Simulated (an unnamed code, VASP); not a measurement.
One calculation of F, two programs

```
F
1.0
     3.31139   -1.83912    0.00000
     3.31139    1.83912    0.00000
     0.00000    0.00000    6.63225
F
4
Direct
  0.91197 0.08803 0.09374
  0.58803 0.41197 0.59374
  0.41197 0.58803 0.40626
  0.08803 0.91197 0.90626
```

Alike in both runs: functional PBEsol; k mesh 8 × 8 × 4; occupations gaussian, width 0.02 eV; no spin polarisation.

The unnamed code relaxed the structure, and its values are those at the end. VASP's run is a single point on that final structure, the one shown.

```csv
,VASP,unnamed code
version,VASP 6.6.1,unnamed code
potentials or method,"VASP PAW PBE potentials, release 64 (F)","scalar-relativistic, plane waves, PAW"
plane-wave cutoff (eV),520,420
valence electrons in the cell,28,28
```

|  | VASP | unnamed code | unnamed code less VASP |
| --- | --- | --- | --- |
| gap on the k mesh at the Fermi level (eV) | 3.18 | 3.26 | +0.073 |
| least direct gap on the mesh (eV) | 3.18 | 3.26 | +0.073 |
| pressure (GPa) | 0.3 | 0.0 | -0.33 |
| rms of the force components (eV/Å) | 0.249 | 0.000 | -0.2492 |

VASP's potentials were made for PBE, not for PBEsol. One of these differences is far larger than is usual between the two programs; its cause wasn't traced.

Time and hardware:

|  | unnamed code | VASP |
| --- | --- | --- |
| wall time | 7.9 s | not given |
| run on | 4 threads | 1 core |
| processor | Intel Xeon Platinum 8559C (Emerald Rapids) | virtual AMD Turin |
| launch command | `dft run input.yaml --threads 4 --pin off --max-ram 9216MiB --backend cpu --events-out ev --progress --plain --runs-dir out` | `mpirun -np 1 vasp_std > vasp.out` |

Each run was timed once on a host shared with other jobs, which can slow it. The unnamed code's time covers its whole relaxation, of 8 steps. The unnamed code was a development build.
